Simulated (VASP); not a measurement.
Here is a VASP 6.6.1 calculation.

POSCAR

```
SiO2
1.0
    0.0357738720      2.2641691115      2.2641691115
    2.2641691115      0.0357738720      2.2641691115
    2.2999429835      2.2999429835      0.0000000000
Si O
1 2
Direct
    0.0000000000      0.0000000000      0.0000000000
    0.2511522205      0.2511522205      0.2488477795
    0.7488477795      0.7488477795      0.7511522205
```

Contents of INCAR.step1:

```
SYSTEM = SiO2
PREC     = Accurate       ! precision mode
ENCUT    = 520            ! plane-wave cutoff, eV
EDIFF    = 1E-5           ! SCF threshold, eV
ISMEAR   = 0              ! smearing method
SIGMA    = 0.01           ! smearing width, eV
LREAL    = .False.        ! projectors in reciprocal space
LASPH    = .True.         ! aspherical terms in the spheres
NELM     = 60             ! most SCF steps
ALGO     = Normal         ! electronic algorithm
ISIF     = 2              ! what is computed and relaxed
LWAVE    = .True.         ! write WAVECAR
LCHARG   = .False.        ! write CHGCAR
NBANDS   = 15             ! bands
GGA      = PE             ! functional
```

INCAR.step2

```
SYSTEM = SiO2
PREC     = Accurate       ! precision mode
ENCUT    = 520            ! plane-wave cutoff, eV
EDIFF    = 1E-7           ! SCF threshold, eV
ISMEAR   = 0              ! smearing method
SIGMA    = 0.01           ! smearing width, eV
LREAL    = .False.        ! projectors in reciprocal space
LASPH    = .True.         ! aspherical terms in the spheres
NELM     = 60             ! most SCF steps
ALGO     = Normal         ! electronic algorithm
ISIF     = 2              ! what is computed and relaxed
LWAVE    = .False.        ! write WAVECAR
LCHARG   = .False.        ! write CHGCAR
GGA      = PE             ! functional
LHFCALC  = .True.         ! exact exchange
HFSCREEN = 0.2079         ! screening, 1/A
PRECFOCK = Normal       
NBANDS   = 15             ! bands
ISTART   = 1
```

Contents of KPOINTS:

```
Automatic mesh
0
Gamma
  6 6 6
  0 0 0
```

Potentials or basis: VASP PAW PBE potentials, release 64 (Si, O).

Launch:

```bash
$ cat potpaw_PBE.64/Si/POTCAR potpaw_PBE.64/O/POTCAR > POTCAR
$ cp INCAR.step1 INCAR
$ mpirun -np 1 vasp_std > vasp.out
$ cp INCAR.step2 INCAR
$ mpirun -np 1 vasp_std > vasp.out
```

(1) Predict the band gap on the k mesh.

(2) Predict the largest force.

(3) Predict the pressure.

## Answers

(1) 3.59 eV.

(2) 0.017 eV/Å.

(3) -3.6 GPa.

Caveat: the cell differs from its parent crystal (shear xy strain +3.2%); the cell stands under tension; the structure was generated, so it needn't be the stable form of SiO2; the PAW data sets were made with another functional, which shifts forces and pressure a little.

Cost: the HSE06 single point behind this (3 atoms in its input) took 45 min of wall time on one MPI rank of virtual AMD Turin. The host was shared, so the time is rough.
